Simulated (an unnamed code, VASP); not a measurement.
# One calculation of Tl, two programs

INCAR

```
SYSTEM = Tl
PREC = Accurate
ENCUT = 520
EDIFF = 1E-6
ISMEAR = -1
SIGMA = 0.1
LREAL = .FALSE.
LASPH = .TRUE.
NELM = 80
ALGO = Normal
ISIF = 2
LWAVE = .FALSE.
LCHARG = .FALSE.
GGA = PE
NBANDS = 20
```

File KPOINTS:

```
regular mesh
0
G
  14 14 8
  0 0 0
```

Contents of POSCAR:

```
Tl
1.0
    2.9791537750      0.0000000000      0.0000000000
   -1.4895768875      2.5800228510      0.0000000000
    0.0000000000      0.0000000000      4.9147365489
Tl
2
Direct
    0.3333333333      0.6666666667      0.2500000000
    0.6666666667      0.3333333333      0.7500000000
```

Input for the unnamed code:

```yaml
crystal:
  lattice:
    - [2.979153775, 0.0, 0.0]
    - [-1.4895768875, 2.580022851, 0.0]
    - [0.0, 0.0, 4.9147365489]
  atoms:
    - { symbol: Tl, position: [0.3333333333, 0.6666666667, 0.25] }
    - { symbol: Tl, position: [0.6666666667, 0.3333333333, 0.75] }
kpoints:
  mp_grid: { grid: [14, 14, 8] }
scf:
  occupations: { method: fermi_dirac, width: 0.1 }
hamiltonian:
  xc: pbe
  pseudopotentials: { kind: all_electron, lapw: { basis_error: 0.001 } }
output:
  forces: true
  stress: true
  eigenvalues: true
  populations: true
```

Change from the starting cell: volume scaled by 0.6, LAPW.

Alike in both runs: task single point; functional PBE; k mesh 14 × 14 × 8; occupations fermi-dirac, width 0.1 eV; no spin polarisation.

|  | VASP | unnamed code |
| --- | --- | --- |
| version | VASP 6.6.1 | unnamed code |
| potentials or method | VASP PAW PBE potentials, release 64 (Tl_d), cutoff 520 eV | all-electron LAPW, scalar-relativistic |

The unnamed code gave:

| Quantity | Value |
| --- | --- |
| pressure (GPa) | 54.0 |
| traceless stress, the component that is largest in VASP (GPa) | -0.11 |

Q: What did VASP give for the same quantities?

A: Pressure (GPa): 53.9; traceless stress, the component that is largest in VASP (GPa): -0.12.

Both programs put the cell under a high pressure, so it lies far from rest at this level. The unnamed code ran all-electron here, and VASP with PAW potentials.

Neither program's run includes spin-orbit coupling.

How long it took:

- unnamed code: 31 s of wall time on 1 thread of an Intel Xeon Platinum 8488C (Sapphire Rapids), started by `dft run input.yaml --threads 1 --pin off --max-ram 2048MiB --backend cpu --events-out ev --progress --plain --runs-dir out`.

Each run was timed once on a shared host, so it is rough. A run may also have computed things that aren't shown. The unnamed code was a development build. These times show the scale of the cost.
